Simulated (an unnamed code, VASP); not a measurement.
# One calculation of BeV, two programs

File INCAR:

```
SYSTEM = BeV
ALGO     = Normal         ! electronic algorithm
EDIFF    = 1E-6           ! SCF threshold, eV
ENCUT    = 520            ! plane-wave cutoff, eV
GGA      = PE             ! functional
ISIF     = 2              ! what is computed and relaxed
ISMEAR   = 0              ! smearing method
ISPIN    = 2              ! spin polarisation
LASPH    = .True.         ! aspherical terms in the spheres
LCHARG   = .False.        ! write CHGCAR
LMAXMIX  = 4              ! l up to which the mixer works
LORBIT   = 11             ! projections on sites
LREAL    = .False.        ! projectors in reciprocal space
LWAVE    = .False.        ! write WAVECAR
MAGMOM   = 0 2            ! initial moments
NBANDS   = 18             ! bands
NELM     = 150            ! most SCF steps
PREC     = Accurate       ! precision mode
SIGMA    = 0.1            ! smearing width, eV
```

Contents of KPOINTS:

```
k-points
0
Gamma
  8 8 8
  0 0 0
```

Contents of POSCAR:

```
BeV
1.0
    0.0000000000      2.1828140634      2.1828140634
    2.1828140634      0.0000000000      2.1828140634
    2.1828140634      2.1828140634      0.0000000000
Be V
1 1
Direct
    0.0000000000      0.0000000000      0.0000000000
    0.5000000000      0.5000000000      0.5000000000
```

Input for the unnamed code:

```yaml
crystal:
  lattice:
    - [0.0, 2.1828140634, 2.1828140634]
    - [2.1828140634, 0.0, 2.1828140634]
    - [2.1828140634, 2.1828140634, 0.0]
  atoms:
    - { symbol: Be, position: [0.0, 0.0, 0.0] }
    - { symbol: V, position: [0.5, 0.5, 0.5], spin: 2.0 }
basis:
  ecutwfc: 420
kpoints:
  mp_grid: { grid: [8, 8, 8] }
hamiltonian:
  xc: pbe
scf:
  occupations: { method: gaussian, width: 0.1 }
  lower_state_search: "off"
output:
  forces: true
  stress: true
  eigenvalues: true
  populations: true
magnetization:
  spin_polarized: true
```

Alike in both runs: task single point; functional PBE; k mesh 8 × 8 × 8; occupations gaussian, width 0.1 eV; collinear spin.

```csv
,VASP,unnamed code
version,VASP 6.6.1,unnamed code
potentials or method,"VASP PAW PBE potentials, release 64 (Be, V_sv)","scalar-relativistic, plane waves, PAW"
plane-wave cutoff (eV),520,420
valence electrons in the cell,15,15
```

|  | VASP | unnamed code | unnamed code less VASP |
| --- | --- | --- | --- |
| gap on the k mesh at the Fermi level (eV) | none | none | - |
| pressure (GPa) | 19.3 | 19.0 | -0.22 |
| net moment per atom (μB) | 0.00 | 0.00 | 0.000 |

A gap of «none» marks a metal or a gap that the smearing closes. The functional is the same, so the differences come from potentials, cutoffs and numerics. The unnamed code's warnings: seeded moment not kept.

Time and hardware:

- unnamed code: 2.6 s of wall time on 1 thread of an Arm Neoverse V2, started by `dft run input.yaml --threads 1 --pin off --max-ram 2560MiB --backend cpu --events-out ev --progress --plain --runs-dir out`.

Each time is that of a single run on a host shared with other jobs, which can slow it. A run may also have computed things that aren't shown. The unnamed code was a development build.
